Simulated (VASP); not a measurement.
# Pb (Im-3m) in VASP: a series of runs

Runs on Pb. Level: LDA. Tasks: single point, relaxation of cell and atoms.

Program: VASP 6.6.1. These are calculated values, not measurements. Logs are shortened: lines on timing, memory, paths and dates and some standing lists are left out, and cuts for length are marked.

### Step 1. The cell of the first run

It takes space group Im-3m (No. 229, cubic). Conventional cell: a = 3.097 Å, b = 3.097 Å, c = 3.097 Å, α = 90.00°, β = 90.00°, γ = 90.00°. Within 3.5 Å of Pb (site symmetry m-3m) lie 14 Pb at 2.68 to 3.10 Å.

This isn't the form of Pb at room conditions, which is fcc.

### Step 2. Single point, LDA

Input file INCAR:

```
SYSTEM = Pb
PREC = Accurate
ENCUT = 500
EDIFF = 1E-6
ISMEAR = -1
SIGMA = 0.08
LREAL = .FALSE.
LASPH = .TRUE.
NELM = 120
ALGO = Normal
ISIF = 2
LWAVE = .FALSE.
LCHARG = .FALSE.
GGA = CA
NBANDS = 13
GGA_COMPAT = .FALSE.
```

Input file KPOINTS:

```
regular mesh
0
G
  17 17 17
  0 0 0
```

Input file POSCAR:

```
Pb
1.0
   -1.5484418923      1.5484418923      1.5484418923
    1.5484418923     -1.5484418923      1.5484418923
    1.5484418923      1.5484418923     -1.5484418923
Pb
1
Direct
    0.0000000000      0.0000000000      0.0000000000
```

Potentials or basis: VASP PAW LDA potentials, release 64 (Pb_d).

Command:

```
$ cat potpaw_LDA.64/Pb_d/POTCAR > POTCAR
$ mpirun -np 1 vasp_std > vasp.out
```

OUTCAR:

```text
SYSTEM = Pb
   PREC = Accurate
   ENCUT = 500
   EDIFF = 1E-6
   ISMEAR = -1
   LREAL = .FALSE.
   LASPH = .TRUE.
   NELM = 120
   ISIF = 2
   GGA = CA

 ion  position               nearest neighbor table
   1  0.000  0.000  0.000-

  LATTYP: Found a body centered cubic cell.
 ALAT       =     3.0968837846

  Lattice vectors:

 A1 = (  -1.5484418923,   1.5484418923,   1.5484418923)
 A2 = (   1.5484418923,  -1.5484418923,   1.5484418923)
 A3 = (   1.5484418923,   1.5484418923,  -1.5484418923)

Analysis of symmetry for initial positions (statically):
=====================================================================
 Subroutine PRICEL returns:
 Original cell was already a primitive cell.

 Routine SETGRP: Setting up the symmetry group for a
 body centered cubic supercell.

 Subroutine GETGRP returns: Found 48 space group operations
 (whereof 48 operations were pure point group operations)
 out of a pool of 48 trial point group operations.

The static configuration has the point symmetry O_h .

Analysis of symmetry for dynamics (positions and initial velocities):
=====================================================================
 Subroutine PRICEL returns:
 Original cell was already a primitive cell.

 Routine SETGRP: Setting up the symmetry group for a
 body centered cubic supercell.

 Subroutine GETGRP returns: Found 48 space group operations
 (whereof 48 operations were pure point group operations)
 out of a pool of 48 trial point group operations.

The dynamic configuration has the point symmetry O_h .

 Subroutine INISYM returns: Found 48 space group operations
 (whereof 48 operations are pure point group operations),
 and found     1 'primitive' translations

----------------------------------------------------------------------------------------

                                     Primitive cell

  volume of cell :      14.8506

  direct lattice vectors                    reciprocal lattice vectors
    -1.548441892  1.548441892  1.548441892     0.000000000  0.322905239  0.322905239
     1.548441892 -1.548441892  1.548441892     0.322905239  0.000000000  0.322905239
     1.548441892  1.548441892 -1.548441892     0.322905239  0.322905239  0.000000000

  length of vectors
     2.681980030  2.681980030  2.681980030     0.456656969  0.456656969  0.456656969

  position of ions in fractional coordinates (direct lattice)
     0.000000000  0.000000000  0.000000000

  ion indices of the primitive-cell ions
   primitive index   ion index
                 1           1

----------------------------------------------------------------------------------------

 KPOINTS: regular mesh

Automatic generation of k-mesh.
 Grid dimensions read from file:
 generate k-points for:   17   17   17

 Generating k-lattice:

  Cartesian coordinates                     Fractional coordinates (reciprocal lattice)
     0.000000000  0.018994426  0.018994426     0.058823529  0.000000000  0.000000000
     0.018994426  0.000000000  0.018994426     0.000000000  0.058823529  0.000000000
     0.018994426  0.018994426  0.000000000     0.000000000  0.000000000  0.058823529

  Length of vectors
     0.026862175  0.026862175  0.026862175

  Shift w.r.t. Gamma in fractional coordinates (k-lattice)
     0.000000000  0.000000000  0.000000000

 Subroutine IBZKPT returns following result:
 ===========================================

 Found    165 irreducible k-points:

 Following reciprocal coordinates:
            Coordinates               Weight
  0.000000  0.000000  0.000000      1.000000
  0.058824  0.000000  0.000000     12.000000
  0.117647  0.000000  0.000000     12.000000
  0.176471  0.000000  0.000000     12.000000
  0.235294  0.000000  0.000000     12.000000
  0.294118  0.000000  0.000000     12.000000
[... 16 lines left out ...]
  0.411765  0.117647  0.000000     48.000000
  0.176471  0.176471  0.000000     24.000000
 [... further k-points ...]
   k-points           NKPTS =    165   k-points in BZ     NKDIM =    165   number of bands    NBANDS=     13
   number of dos      NEDOS =    301   number of ions     NIONS =      1
   total plane-waves  NPLWV =   8000
   dimension x,y,z NGX =    20 NGY =   20 NGZ =   20
   dimension x,y,z NGXF=    40 NGYF=   40 NGZF=   40
   ions per type =               1
   NGX,Y,Z   is equivalent  to a cutoff of  12.40, 12.40, 12.40 a.u.
   NGXF,Y,Z  is equivalent  to a cutoff of  24.79, 24.79, 24.79 a.u.
 SYSTEM =  Pb
   PREC   = accura    normal or accurate (medium, high low for compatibility)
   ISTART =      0    job   : 0-new  1-cont  2-samecut
   ICHARG =      2    charge: 1-file 2-atom 10-const
   ISPIN  =      1    spin polarized calculation?
   LNONCOLLINEAR =      F non collinear calculations
   LSORBIT =      F    spin-orbit coupling
   LASPH  =      T    aspherical Exc in radial PAW
   ENCUT  =  500.0 eV  36.75 Ry    6.06 a.u.   4.89  4.89  4.89*2*pi/ulx,y,z
   NELM   =    120;   NELMIN=  2; NELMDL= -5     # of ELM steps
   EDIFF  = 0.1E-05   stopping-criterion for ELM
   LREAL  =      F    real-space projection
   EDIFFG = 0.1E-04   stopping-criterion for IOM
   NSW    =      0    number of steps for IOM
   IBRION =     -1    ionic relax: 0-MD 1-quasi-New 2-CG
   NFREE  =      0    steps in history (QN), initial steepest desc. (CG)
   ISIF   =      2    stress and relaxation
   ISYM   =      2    0-nonsym 1-usesym 2-fastsym
   POTIM  = 0.5000    time-step for ionic-motion
   TEBEG  =    0.0;   TEEND  =   0.0 temperature during run
   PSTRESS=    0.0 pullay stress
   NELECT =      14.0000    total number of electrons
   NUPDOWN=      -1.0000    fix difference up-down
   EMIN   =  10.00;   EMAX   =-10.00  energy-range for DOS
   EFERMI =   0.00;   METHOD = LEGACY
   ISMEAR =    -1;   SIGMA  =   0.08  broadening in eV -4-tet -1-fermi 0-gaus
   EFERMI_NEDOS =   21; number of points for ismear=-14 and -15
   IALGO  =     38    algorithm
   IMIX   =      4    mixing-type and parameters
     AMIX     =   0.40;   BMIX     =  1.00
     AMIX_MAG =   1.60;   BMIX_MAG =  1.00
  volume/ion in A,a.u.               =      14.85       100.22
  Fermi-wavevector in a.u.,A,eV,Ry     =   1.605225  3.033436 35.058778  2.576748
  Thomas-Fermi vector in A             =   2.701605
   LORBIT       =      0    0 simple, 1 ext, 2 COOP (PROOUT), +10 PAW based schemes
   GGA     = CA    functional components
   LHFCALC =     F    Hartree Fock is set to
   AEXX    =    0.0000 exact exchange contribution
   IVDW    =     0    specifies the selected vdW correction
   LEPSILON=     F    determine dielectric tensor
   LRPA    =     F    only Hartree local field effects (RPA)
 non-spin polarized calculation
  energy-cutoff  :      500.00
  volume of cell :       14.85
 maximum number of plane-waves:       386
   NGX =  9   NGY =  9   NGZ =  9

 number of electron      14.0000003 magnetization

 Free energy of the ion-electron system (eV)
  ---------------------------------------------------
  ext. energy  EPLUGINS =         0.00000000
  ---------------------------------------------------
  free energy    TOTEN  =        -0.09257511 eV

  energy without entropy =       -0.08751404  energy(sigma->0) =       -0.09004457

 E-fermi :  19.2109     XC(G=0): -14.3575

 val. band max:       19.1983057218   @ k =  -0.2941   0.3529   0.1176
 cond. band min:      19.3170024896   @ k =  -0.3529   0.4118   0.2941
 fundamental gap:      0.1186967678
 Fermi energy:        19.2108956712

 k-point     1 :       0.0000    0.0000    0.0000
  band No.  band energies     occupation
      1      -0.5206      2.00000
      2      -0.5206      2.00000
      3      -0.5206      2.00000
      4      -0.4784      2.00000
      5       0.8918      2.00000
      6       0.8918      2.00000
      7      29.4627      0.00000
      8      29.4627      0.00000
      9      29.4627      0.00000
     10      35.3875      0.00000
     11      35.3875      0.00000
     12      35.3875      0.00000
     13      37.8829      0.00000

 k-point     2 :       0.0588    0.0000    0.0000
  band No.  band energies     occupation
      1      -0.5441      2.00000
      2      -0.5258      2.00000
      3      -0.4513      2.00000
      4      -0.3259      2.00000
      5       0.8656      2.00000
      6       0.8925      2.00000
      7      29.2694      0.00000
      8      29.4593      0.00000
      9      29.5789      0.00000
     10      34.0362      0.00000
     11      34.4236      0.00000
     12      34.7748      0.00000
     13      38.4418      0.00000

 k-point     3 :       0.1176    0.0000    0.0000
  band No.  band energies     occupation
      1      -0.6110      2.00000
      2      -0.5623      2.00000
      3      -0.2493      2.00000
      4       0.1371      2.00000
      5       0.8083      2.00000
      6       0.8949      2.00000
      7      28.2686      0.00000
      8      29.2653      0.00000
      9      29.9127      0.00000
     10      32.2667      0.00000
     11      33.3038      0.00000
     12      33.3783      0.00000
     13      39.0290      0.00000
[... 305 lines left out ...]
 k-point    23 :       0.4118    0.1176    0.0000
  band No.  band energies     occupation
      1      -1.2387      2.00000
      2      -1.0261      2.00000
      3       0.7734      2.00000
      4       0.8263      2.00000
      5       1.6170      2.00000
      6       9.6657      2.00000
      7      12.0371      2.00000
      8      22.3037      0.00000
      9      24.9475      0.00000
     10      32.6326      0.00000
     11      35.0858      0.00000
     12      35.4614      0.00000
     13      41.0415      0.00000

 k-point    24 :       0.1765    0.1765    0.0000
  band No.  band energies     occupation
      1      -0.9363      2.00000
      2      -0.5717      2.00000
      3       0.3569      2.00000
      4       0.6044      2.00000
      5       0.9662      2.00000
      6       3.9306      2.00000
      7      21.2374      0.00000
      8      23.1633      0.00000
      9      27.1387      0.00000
     10      31.2297      0.00000
     11      34.4864      0.00000
     12      36.4422      0.00000
     13      39.7967      0.00000

 [... further k-points ...]

------------------------ aborting loop because EDIFF is reached ----------------------------------------

  FORCE on cell =-STRESS in cart. coord.  units (eV):
  Direction    XX          YY          ZZ          XY          YZ          ZX
  --------------------------------------------------------------------------------------
  -------------------------------------------------------------------------------------
  Total       16.8241295     16.8241295     16.8241295      0.0000000      0.0000000     -0.0000000
  in kB     1815.0912169   1815.0912169   1815.0912169      0.0000000      0.0000000     -0.0000000
  external PRESSURE =    1815.0912169 kB  Pullay stress =       0.0000000 kB

 VOLUME and BASIS-vectors are now :
 -----------------------------------------------------------------------------
  energy-cutoff  :      500.00
  volume of cell :       14.85
      direct lattice vectors                 reciprocal lattice vectors
    -1.548441892  1.548441892  1.548441892     0.000000000  0.322905239  0.322905239
     1.548441892 -1.548441892  1.548441892     0.322905239  0.000000000  0.322905239
     1.548441892  1.548441892 -1.548441892     0.322905239  0.322905239  0.000000000

 POSITION                                       TOTAL-FORCE (eV/Angst)
 -----------------------------------------------------------------------------------
      0.00000      0.00000      0.00000        -0.000000      0.000000      0.000000
 -----------------------------------------------------------------------------------
    total drift:                                0.000000     -0.000000      0.000000

  FREE ENERGIE OF THE ION-ELECTRON SYSTEM (eV)
  ---------------------------------------------------
  free  energy   TOTEN  =        -0.0925751130 eV

  energy  without entropy=       -0.0875140364  energy(sigma->0) =       -0.09004457
```

Run time: 19 s. Hardware: 1 thread of Intel Xeon 8481C, shared host; peak memory 0.14 GiB.

Results:

* Free energy: -0.0926 eV
* Pressure: 181.5 GPa
* Band gap on the k mesh: zero (bands 7 and 8 overlap by 14.75 eV)

Levels at points of the mesh, in eV from the Fermi level:
| k point | band 3 | band 4 | band 5 | band 6 | band 7 | band 8 | band 9 | band 10 | band 11 | band 12 |
| --- | --- | --- | --- | --- | --- | --- | --- | --- | --- | --- |
| (0.00, 0.00, 0.00) | -19.73 | -19.69 | -18.32 | -18.32 | 10.25 | 10.25 | 10.25 | 16.18 | 16.18 | 16.18 |

Caveat: the cell stands under pressure; spin-orbit coupling is left out, which moves the levels of the heavy elements.

### Step 3. Relaxation of cell and atoms, LDA, target pressure 180 GPa, at which the enthalpy is minimised

This run uses another cell than the first one, of 14.96 Å³/atom.

Input file INCAR:

```
ALGO = Normal ; EDIFF = 1E-7
EDIFFG = -0.005 ; ENCUT = 500
GGA_COMPAT = F ; IBRION = 2
ISIF = 3 ; ISMEAR = -1
LASPH = T ; LCHARG = F
LREAL = F ; LWAVE = F
NELM = 120 ; NELMIN = 4
NSW = 60 ; PREC = Accurate
PSTRESS = 1800.0 ; SIGMA = 0.08
```

Input file KPOINTS:

```
k-points
0
Gamma
  17 17 17
```

Input file POSCAR:

```
Pb
1.0
   -1.5523157430      1.5523157430      1.5523157430
    1.5523157430     -1.5523157430      1.5523157430
    1.5523157430      1.5523157430     -1.5523157430
Pb
1
Direct
    0.0000000000      0.0000000000      0.0000000000
```

Potentials or basis: VASP PAW LDA potentials, release 64 (Pb_d).

Command:

```
$ cat potpaw_LDA.64/Pb_d/POTCAR > POTCAR
$ mpirun -np 1 vasp_std > vasp.out
```

Wall time 41 s (1 thread of Intel Xeon 8481C, shared host); peak memory 0.15 GiB.

It converged, with:

| Quantity | Value |
| --- | --- |
| Free energy | -0.1279 eV |
| Relaxed volume | 14.88 Å³/atom |
| Relaxed cell | a = 2.684 Å, b = 2.684 Å, c = 2.684 Å, α = 109.47°, β = 109.47°, γ = 109.47° |
| Space group after relaxing (to 0.1 Å) | Im-3m (No. 229) |
| Energy change on relaxing (the run minimises the enthalpy) | +89.5 meV/atom |
| Ionic steps | 4 |
| Pressure after relaxing | 180.0 GPa |
| Band gap on the k mesh | zero (bands 7 and 8 overlap by 14.76 eV) |

Step by step:
```
step  energy change (eV)  largest force (eV/Å)  pressure (GPa)  volume (Å³)
   1              0.0000                0.0000          176.11        14.96
   2              0.9448                0.0000          217.56        14.19
   3              0.0874                0.0000          179.91        14.88
   4              0.0895                0.0000          179.98        14.88
```

Final structure:
```yaml
crystal:
  lattice:
    - [-1.54953, 1.54953, 1.54953]
    - [1.54953, -1.54953, 1.54953]
    - [1.54953, 1.54953, -1.54953]
  atoms:
    - { symbol: Pb, position: [0.00000, 0.00000, 0.00000] }
```

Levels at points of the mesh, in eV from the Fermi level:
```tsv
k point	band 4	band 5	band 6	band 7	band 8	band 9	band 10	band 11
(0.00, 0.00, 0.00)	-19.65	-18.31	-18.31	10.26	10.26	10.26	16.14	16.14
```

Caveat: the cell is relaxed towards a set pressure, so the run minimises the enthalpy, not the energy; spin-orbit coupling is left out, which moves the levels of the heavy elements.

[end of part 1 of 2]

The gap in the log of VASP goes by the Fermi energy; the results here count the filled bands.